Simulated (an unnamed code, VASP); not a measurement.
**Zn in VASP and in the unnamed code**

```xyz
1
Lattice="-1.1593 1.5264 1.5264 1.5264 -1.1593 1.5264 1.5264 1.5264 -1.1593" Properties=species:S:1:pos:R:3 pbc="T T T"
Zn    0.0000    0.0000    0.0000
```

Alike in both runs: task single point; functional LDA; k mesh 30 × 30 × 30; occupations gaussian, width 0.15 eV; no spin polarisation.

|  | VASP | unnamed code |
| --- | --- | --- |
| version | VASP 6.6.1 | unnamed code |
| potentials or method | VASP PAW LDA potentials, release 64 (Zn) | scalar-relativistic, plane waves, PAW |
| plane-wave cutoff (eV) | 520 | 420 |
| valence electrons in the cell | 12 | 12 |

The unnamed code gave:

```
gap on the k mesh at the Fermi level (eV)                     : none
pressure (GPa)                                                : 9.2
traceless stress, the component that is largest in VASP (GPa) : -4.55
```

Estimate VASP's values.

gap on the k mesh at the Fermi level (eV): none; pressure (GPa): 10.1; traceless stress, the component that is largest in VASP (GPa): -4.70.

LDA's correlation is that of Perdew and Zunger in VASP and of Perdew and Wang (1992) in the unnamed code. A gap of «none» marks a metal or a gap that the smearing closes.
